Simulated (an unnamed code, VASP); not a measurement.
SrVO3: VASP beside the unnamed code

INCAR

```
PREC = Accurate
ENCUT = 520
EDIFF = 1E-6
ISMEAR = 0
SIGMA = 0.1
LREAL = False
LASPH = True
NELM = 150
ALGO = Normal
ISIF = 2
LWAVE = False
LCHARG = True
ISPIN = 2
MAGMOM = 0 0.22 0 0 0
LORBIT = 11
LMAXMIX = 4
GGA = PS
LELF = True
LVHAR = True
NBANDS = 32
```

Contents of KPOINTS:

```
regular mesh
0
Gamma
  10 10 10
```

The input POSCAR:

```
SrVO3
1.0
    3.8103207711      0.0000000000      0.0000000000
    0.0000000000      3.8103207711      0.0000000000
    0.0000000000      0.0000000000      3.8103207711
Sr V O
1 1 3
Direct
    0.5000000000      0.5000000000      0.5000000000
    0.0000000000      0.0000000000      0.0000000000
    0.5000000000      0.0000000000      0.0000000000
    0.0000000000      0.5000000000      0.0000000000
    0.0000000000      0.0000000000      0.5000000000
```

Input for the unnamed code:

```yaml
crystal:
  lattice:
    - [3.8103207701, 0.0, 0.0]
    - [0.0, 3.8103207701, 0.0]
    - [0.0, 0.0, 3.8103207701]
  atoms:
    - { symbol: Sr, position: [0.5, 0.5, 0.5] }
    - { symbol: V, position: [0.0, 0.0, 0.0], spin: 0.22 }
    - { symbol: O, position: [0.5, 0.0, 0.0] }
    - { symbol: O, position: [0.0, 0.5, 0.0] }
    - { symbol: O, position: [0.0, 0.0, 0.5] }
basis:
  ecutwfc: 420
kpoints:
  mp_grid: { grid: [10, 10, 10] }
  band_path:
    path:
      - [[0.0, 0.0, 0.0], [0.0, 0.5, 0.0], [0.5, 0.5, 0.0], [0.0, 0.0, 0.0], [0.5, 0.5, 0.5], [0.0, 0.5, 0.0]]
      - [[0.5, 0.5, 0.5], [0.5, 0.5, 0.0]]
    npoints: 14
hamiltonian:
  xc: pbesol
scf:
  occupations: { method: gaussian, width: 0.1 }
  n_extra_bands: 12
output:
  forces: true
  stress: true
  eigenvalues: true
  populations: true
  dos: { projected: true, de: 0.02, nscf_kmesh: { grid: [15, 15, 15] } }
  bader: true
  write_density: true
  write_potential: true
  elf: true
  volumetric_format: npy
magnetization:
  spin_polarized: true
checkpoint:
  read: start.run
  write: ck
  compress: false
  write_wavefunctions: false
  write_every: 100000
```

Alike in both runs: task single point; functional PBEsol; k mesh 10 × 10 × 10; occupations gaussian, width 0.1 eV; collinear spin.

|  | VASP | unnamed code |
| --- | --- | --- |
| version | VASP 6.6.1 | unnamed code |
| potentials or method | VASP PAW PBE potentials, release 64 (Sr_sv, V_sv, O) | scalar-relativistic, plane waves, PAW |
| plane-wave cutoff (eV) | 520 | 420 |
| valence electrons in the cell | 41 | 41 |

The unnamed code gave:

```
gap on the k mesh at the Fermi level (eV)                     : none
pressure (GPa)                                                : 0.0
net moment per atom (μB)                                      : 0.05
size of the moment on the site where the two differ most (μB) : 0.20
```

Q: Which values does VASP return?

A: gap on the k mesh at the Fermi level (eV): none; pressure (GPa): 0.9; net moment per atom (μB): 0.05; size of the moment on the site where the two differ most (μB): 0.25.

VASP's potentials were made for PBE, not for PBEsol. Site moments also hang on the region over which each program counts them. A gap of «none» marks a metal or a gap that the smearing closes. The unnamed code's warnings: stability check not made.

How long it took:

|  | VASP | unnamed code |
| --- | --- | --- |
| wall time | not given | 75 s |
| run on | 1 core | 1 thread |
| processor | Intel Xeon 6975P-C (Granite Rapids) | Arm Neoverse V1 |
| launch command | `mpirun -np 1 vasp_std > vasp.out` | `dft run input.yaml --threads 1 --pin off --max-ram 2560MiB --backend cpu --events-out ev --progress --plain --runs-dir out` |

Each time is that of a single run on a host shared with other jobs, which can slow it. A time includes anything else that the run computed. The unnamed code was a development build. These times show the scale of the cost.
